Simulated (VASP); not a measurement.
# Fe (P6_3/mmc) in VASP: further runs

The runs below take Fe through electric field gradients, with PBE.

All numbers are computed with VASP 6.6.1; they aren't measurements. Logs are shortened: lines on timing, memory, paths and dates and some standing lists are left out, and cuts for length are marked.

### Step 1. The cell of the first run

Symmetry: P6_3/mmc, No. 194, hexagonal system. Conventional cell: a = 2.434 Å, b = 2.434 Å, c = 3.765 Å, α = 90.00°, β = 90.00°, γ = 120.00°. Fe (site symmetry -6m2) has 12 Fe at 2.35 to 2.43 Å within 3.1 Å.

This isn't the form of Fe at room conditions, which is bcc.

### Step 2. Electric field gradients, PBE (zz strain of -2 %)

Input file INCAR:

```
SYSTEM = Fe
  ALGO = Normal
  EDIFF = 1E-8
  ENCUT = 520
  GGA = PE
  GGA_COMPAT = .FALSE.
  ISIF = 2
  ISMEAR = -1
  LASPH = .TRUE.
  LCHARG = .FALSE.
  LEFG = .TRUE.
  LREAL = .FALSE.
  LWAVE = .FALSE.
  NBANDS = 15
  NELM = 120
  PREC = Accurate
  SIGMA = 0.08
```

Input file KPOINTS:

```
k-points
0
G
  17 17 10
  0 0 0
```

Input file POSCAR:

```
Fe
1.0
    2.4341575853      0.0000000000      0.0000000000
   -1.2170787927      2.1080423057      0.0000000000
    0.0000000000      0.0000000000      3.7650957806
Fe
2
Direct
    0.3333333333      0.6666666667      0.2500000000
    0.6666666667      0.3333333333      0.7500000000
```

Potentials or basis: VASP PAW PBE potentials, release 64 (Fe).

Started as:

```sh
$ cat potpaw_PBE.64/Fe/POTCAR > POTCAR
$ mpirun -np 1 vasp_std > vasp.out
```

OUTCAR:

```text
SYSTEM = Fe
   EDIFF = 1E-8
   ENCUT = 520
   GGA = PE
   ISIF = 2
   ISMEAR = -1
   LASPH = .TRUE.
   LREAL = .FALSE.
   NELM = 120
   PREC = Accurate

 ion  position               nearest neighbor table
   1  0.333  0.667  0.250-   2 2.35   2 2.35   2 2.35   2 2.35   2 2.35   2 2.35
   2  0.667  0.333  0.750-   1 2.35   1 2.35   1 2.35   1 2.35   1 2.35   1 2.35

  LATTYP: Found a hexagonal cell.
 ALAT       =     2.4341575853
 C/A-ratio  =     1.5467756908

  Lattice vectors:

 A1 = (   2.4341575853,   0.0000000000,   0.0000000000)
 A2 = (  -1.2170787927,   2.1080423057,   0.0000000000)
 A3 = (   0.0000000000,   0.0000000000,   3.7650957806)

Analysis of symmetry for initial positions (statically):
=====================================================================
 Subroutine PRICEL returns:
 Original cell was already a primitive cell.

 Routine SETGRP: Setting up the symmetry group for a
 hexagonal supercell.

 Subroutine GETGRP returns: Found 24 space group operations
 (whereof 12 operations were pure point group operations)
 out of a pool of 24 trial point group operations.

The static configuration has the point symmetry D_3d.
 The point group associated with its full space group is D_6h.

Analysis of symmetry for dynamics (positions and initial velocities):
=====================================================================
 Subroutine PRICEL returns:
 Original cell was already a primitive cell.

 Routine SETGRP: Setting up the symmetry group for a
 hexagonal supercell.

 Subroutine GETGRP returns: Found 24 space group operations
 (whereof 12 operations were pure point group operations)
 out of a pool of 24 trial point group operations.

The dynamic configuration has the point symmetry D_3d.
 The point group associated with its full space group is D_6h.

 Subroutine INISYM returns: Found 24 space group operations
 (whereof 12 operations are pure point group operations),
 and found     1 'primitive' translations

----------------------------------------------------------------------------------------

                                     Primitive cell

  volume of cell :      19.3199

  direct lattice vectors                    reciprocal lattice vectors
     2.434157585  0.000000000  0.000000000     0.410819746  0.237186891  0.000000000
    -1.217078793  2.108042306  0.000000000     0.000000000  0.474373781  0.000000000
     0.000000000  0.000000000  3.765095781     0.000000000  0.000000000  0.265597493

  length of vectors
     2.434157585  2.434157585  3.765095781     0.474373781  0.474373781  0.265597493

  position of ions in fractional coordinates (direct lattice)
     0.333333333  0.666666667  0.250000000
     0.666666667  0.333333333  0.750000000

  ion indices of the primitive-cell ions
   primitive index   ion index
                 1           1
                 2           2

----------------------------------------------------------------------------------------

 KPOINTS: k-points

Automatic generation of k-mesh.
 Grid dimensions read from file:
 generate k-points for:   17   17   10

 Generating k-lattice:

  Cartesian coordinates                     Fractional coordinates (reciprocal lattice)
     0.024165867  0.013952170  0.000000000     0.058823529  0.000000000  0.000000000
     0.000000000  0.027904340  0.000000000     0.000000000  0.058823529  0.000000000
     0.000000000  0.000000000  0.026559749     0.000000000  0.000000000  0.100000000

  Length of vectors
     0.027904340  0.027904340  0.026559749

  Shift w.r.t. Gamma in fractional coordinates (k-lattice)
[... 38 lines left out ...]
   dimension x,y,z NGXF=    36 NGYF=   36 NGZF=   56
   ions per type =               2
   NGX,Y,Z   is equivalent  to a cutoff of  12.29, 12.29, 12.36 a.u.
   NGXF,Y,Z  is equivalent  to a cutoff of  24.59, 24.59, 24.73 a.u.
 SYSTEM =  Fe
   PREC   = accura    normal or accurate (medium, high low for compatibility)
   ISTART =      0    job   : 0-new  1-cont  2-samecut
   ICHARG =      2    charge: 1-file 2-atom 10-const
   ISPIN  =      1    spin polarized calculation?
   LNONCOLLINEAR =      F non collinear calculations
   LSORBIT =      F    spin-orbit coupling
   LASPH  =      T    aspherical Exc in radial PAW
   ENCUT  =  520.0 eV  38.22 Ry    6.18 a.u.   4.53  4.53  7.00*2*pi/ulx,y,z
   NELM   =    120;   NELMIN=  2; NELMDL= -5     # of ELM steps
   EDIFF  = 0.1E-07   stopping-criterion for ELM
   LREAL  =      F    real-space projection
   EDIFFG = 0.1E-06   stopping-criterion for IOM
   NSW    =      0    number of steps for IOM
   IBRION =     -1    ionic relax: 0-MD 1-quasi-New 2-CG
   NFREE  =      0    steps in history (QN), initial steepest desc. (CG)
   ISIF   =      2    stress and relaxation
   ISYM   =      2    0-nonsym 1-usesym 2-fastsym
   POTIM  = 0.5000    time-step for ionic-motion
   TEBEG  =    0.0;   TEEND  =   0.0 temperature during run
   PSTRESS=    0.0 pullay stress
   NELECT =      16.0000    total number of electrons
   NUPDOWN=      -1.0000    fix difference up-down
   EMIN   =  10.00;   EMAX   =-10.00  energy-range for DOS
   EFERMI =   0.00;   METHOD = LEGACY
   ISMEAR =    -1;   SIGMA  =   0.08  broadening in eV -4-tet -1-fermi 0-gaus
   EFERMI_NEDOS =   21; number of points for ismear=-14 and -15
   IALGO  =     38    algorithm
   IMIX   =      4    mixing-type and parameters
     AMIX     =   0.40;   BMIX     =  1.00
     AMIX_MAG =   1.60;   BMIX_MAG =  1.00
  volume/ion in A,a.u.               =       9.66        65.19
  Fermi-wavevector in a.u.,A,eV,Ry     =   1.537376  2.905220 32.157716  2.363525
  Thomas-Fermi vector in A             =   2.643894
   LORBIT       =      0    0 simple, 1 ext, 2 COOP (PROOUT), +10 PAW based schemes
   GGA     = PE    functional components
   LHFCALC =     F    Hartree Fock is set to
   AEXX    =    0.0000 exact exchange contribution
   IVDW    =     0    specifies the selected vdW correction
   LEPSILON=     F    determine dielectric tensor
   LRPA    =     F    only Hartree local field effects (RPA)
 non-spin polarized calculation
  energy-cutoff  :      520.00
  volume of cell :       19.32
 maximum number of plane-waves:       537
 NGX is ok and might be reduce to    18
   NGX =  9   NGY =  9   NGZ = 15

 number of electron      16.0000009 magnetization

 Free energy of the ion-electron system (eV)
  ---------------------------------------------------
  ext. energy  EPLUGINS =         0.00000000
  ---------------------------------------------------
  free energy    TOTEN  =       -16.26993253 eV

  energy without entropy =      -16.21846421  energy(sigma->0) =      -16.24419837

 E-fermi :   7.5395     XC(G=0): -14.1058

 val. band max:        7.5338455483   @ k =   0.4706   0.0588   0.5000
 cond. band min:       7.5395898229   @ k =   0.3529   0.2353   0.3000
 fundamental gap:      0.0057442746
 Fermi energy:         7.5395495608

 k-point     1 :       0.0000    0.0000    0.0000
  band No.  band energies     occupation
      1      -1.6928      2.00000
      2       2.2687      2.00000
      3       5.7281      2.00000
      4       5.7281      2.00000
      5       6.0387      2.00000
      6       6.2734      2.00000
      7       6.2734      2.00000
      8       6.5099      1.99999
      9       6.5099      1.99999
     10       8.3052      0.00014
     11       8.3052      0.00014
     12       8.4003      0.00004
     13      17.1921      0.00000
     14      29.5691      0.00000
[... 401 lines left out ...]
      2       3.5512      2.00000
      3       3.9842      2.00000
      4       4.1191      2.00000
      5       5.4477      2.00000
      6       5.9915      2.00000
      7       6.3225      2.00000
      8       7.1287      1.98830
      9       7.6048      0.61335
     10       8.1849      0.00063
     11       8.5873      0.00000
     12      15.4148      0.00000
     13      17.5158      0.00000
     14      21.2441      0.00000
     15      22.1213      0.00000

 [... further k-points ...]

------------------------ aborting loop because EDIFF is reached ----------------------------------------

  FORCE on cell =-STRESS in cart. coord.  units (eV):
  Direction    XX          YY          ZZ          XY          YZ          ZX
  --------------------------------------------------------------------------------------
  -------------------------------------------------------------------------------------
  Total        1.6402707      1.6402707      3.0593962     -0.0000000      0.0000000      0.0000000
  in kB      136.0260468    136.0260468    253.7127333     -0.0000000      0.0000000      0.0000000
  external PRESSURE =     175.2549423 kB  Pullay stress =       0.0000000 kB

 VOLUME and BASIS-vectors are now :
 -----------------------------------------------------------------------------
  energy-cutoff  :      520.00
  volume of cell :       19.32
      direct lattice vectors                 reciprocal lattice vectors
     2.434157585  0.000000000  0.000000000     0.410819746  0.237186891  0.000000000
    -1.217078793  2.108042306  0.000000000     0.000000000  0.474373781  0.000000000
     0.000000000  0.000000000  3.765095781     0.000000000  0.000000000  0.265597493

 POSITION                                       TOTAL-FORCE (eV/Angst)
 -----------------------------------------------------------------------------------
     -0.00000      1.40536      0.94127        -0.000000      0.000000      0.000000
      1.21708      0.70268      2.82382         0.000000     -0.000000      0.000000
 -----------------------------------------------------------------------------------
    total drift:                                0.000000     -0.000000     -0.000000

  FREE ENERGIE OF THE ION-ELECTRON SYSTEM (eV)
  ---------------------------------------------------
  free  energy   TOTEN  =       -16.2699325345 eV

  energy  without entropy=      -16.2184642149  energy(sigma->0) =      -16.24419837

 Electric field gradients (V/A^2)
---------------------------------------------------------------------
 ion       V_xx      V_yy      V_zz      V_xy      V_xz      V_yz
---------------------------------------------------------------------
   1       6.557     6.557   -13.114     0.000     0.000    -0.000
   2       6.557     6.557   -13.114     0.000    -0.000     0.000
---------------------------------------------------------------------

 Electric field gradients after diagonalization (V/A^2)
 (convention: |V_zz| > |V_xx| > |V_yy|)
----------------------------------------------------------------------
 ion       V_xx      V_yy      V_zz     asymmetry (V_yy - V_xx)/ V_zz
----------------------------------------------------------------------
   1       6.557     6.557   -13.114       0.000
   2       6.557     6.557   -13.114       0.000
----------------------------------------------------------------------

           NMR quadrupolar parameters

 Cq : quadrupolar parameter    Cq=e*Q*V_zz/h
 eta: asymmetry parameters     (V_yy - V_xx)/ V_zz
 Q  : nuclear electric quadrupole moment in mb (millibarn)
----------------------------------------------------------------------
 ion       Cq(MHz)       eta       Q (mb)
----------------------------------------------------------------------
   1      -0.032       0.000       1.000
   2      -0.032       0.000       1.000
----------------------------------------------------------------------
```

Run time: 31 s. Hardware: 1 thread of AMD EPYC 9R45 (Zen 5), shared host; peak memory 0.13 GiB.

What came out:

```
Free energy                             : -16.2699 eV
Pressure                                : 17.5 GPa
Band gap on the k mesh                  : zero (bands 8 and 9 overlap by 1.92 eV)
Largest electric field gradient by atom : Fe -13.1 V/Å²
```

Stress tensor (GPa, compression positive):
```
13.60  0.00  0.00
 0.00 13.60  0.00
 0.00  0.00 25.37
```

Electric field gradients, principal values (V/Å²):
```tsv
atom	least	middle	greatest (by size)
1 Fe	6.557	6.557	-13.114
2 Fe	6.557	6.557	-13.114
```

Caveat: the cell differs from its parent crystal (zz strain of -2 %); the cell stands under pressure; without QUAD_EFG the Cq values of the log hold for a quadrupole moment of 1 mb, not for the nuclei; the run has no spin polarisation. Spin polarisation is off, so any magnetic state and its effect on volume and gap are missing.

### Step 3. Electric field gradients, PBE (zz strain of -1 %)

Input file INCAR:

```
ALGO = Normal
EDIFF = 1E-8
ENCUT = 520
GGA = PE
GGA_COMPAT = False
ISIF = 2
ISMEAR = -1
LASPH = True
LCHARG = False
LEFG = True
LREAL = False
LWAVE = False
NBANDS = 15
NELM = 120
PREC = Accurate
SIGMA = 0.08
```

Input file KPOINTS:

```
k-points
0
Gamma
  17 17 10
```

POSCAR: that of step 2 with these lines changed.

```diff
@@ -4,3 +4,3 @@
    -1.2170787927      2.1080423057      0.0000000000
-    0.0000000000      0.0000000000      3.7650957806
+    0.0000000000      0.0000000000      3.8035151253
 Fe
```

Potentials or basis: VASP PAW PBE potentials, release 64 (Fe).

Started as:

```sh
$ cat potpaw_PBE.64/Fe/POTCAR > POTCAR
$ mpirun -np 1 vasp_std > vasp.out
```

OUTCAR:

```text
EDIFF = 1E-8
   ENCUT = 520
   GGA = PE
   ISIF = 2
   ISMEAR = -1
   LASPH = True
   LREAL = False
   NELM = 120
   PREC = Accurate

 ion  position               nearest neighbor table
   1  0.333  0.667  0.250-   2 2.36   2 2.36   2 2.36   2 2.36   2 2.36   2 2.36
   2  0.667  0.333  0.750-   1 2.36   1 2.36   1 2.36   1 2.36   1 2.36   1 2.36

  LATTYP: Found a hexagonal cell.
 ALAT       =     2.4341575853
 C/A-ratio  =     1.5625591163

  Lattice vectors:

 A1 = (   2.4341575853,   0.0000000000,   0.0000000000)
[... 647 lines left out ...]
  ---------------------------------------------------
  free  energy   TOTEN  =       -16.2964787940 eV

  energy  without entropy=      -16.2440598787  energy(sigma->0) =      -16.27026934

 Electric field gradients (V/A^2)
---------------------------------------------------------------------
 ion       V_xx      V_yy      V_zz      V_xy      V_xz      V_yz
---------------------------------------------------------------------
   1       5.243     5.243   -10.486     0.000     0.000    -0.000
   2       5.243     5.243   -10.486     0.000    -0.000     0.000
---------------------------------------------------------------------

 Electric field gradients after diagonalization (V/A^2)
 (convention: |V_zz| > |V_xx| > |V_yy|)
----------------------------------------------------------------------
 ion       V_xx      V_yy      V_zz     asymmetry (V_yy - V_xx)/ V_zz
----------------------------------------------------------------------
   1       5.243     5.243   -10.486       0.000
   2       5.243     5.243   -10.486       0.000
----------------------------------------------------------------------

           NMR quadrupolar parameters

 Cq : quadrupolar parameter    Cq=e*Q*V_zz/h
 eta: asymmetry parameters     (V_yy - V_xx)/ V_zz
 Q  : nuclear electric quadrupole moment in mb (millibarn)
----------------------------------------------------------------------
 ion       Cq(MHz)       eta       Q (mb)
----------------------------------------------------------------------
   1      -0.025       0.000       1.000
   2      -0.025       0.000       1.000
----------------------------------------------------------------------
```

Run time: 38 s. Hardware: 1 thread of AMD EPYC 7R13 (Zen 3), shared host; peak memory 0.13 GiB.

Results:

```
Free energy                             : -16.2965 eV
Pressure                                : 13.7 GPa
Band gap on the k mesh                  : zero (bands 8 and 9 overlap by 1.90 eV)
Largest electric field gradient by atom : Fe -10.5 V/Å²
```

Stress tensor (GPa, compression positive):
```
11.59  0.00  0.00
 0.00 11.59  0.00
 0.00  0.00 17.89
```

Electric field gradients, principal values (V/Å²):
| atom | least | middle | greatest (by size) |
| --- | --- | --- | --- |
| 1 Fe | 5.243 | 5.243 | -10.486 |
| 2 Fe | 5.243 | 5.243 | -10.486 |

Caveat: the cell differs from its parent crystal (zz strain of -1 %); the cell stands under pressure; without QUAD_EFG the Cq values of the log hold for a quadrupole moment of 1 mb, not for the nuclei; the run has no spin polarisation.

(Part 1 of 2 ends here.)
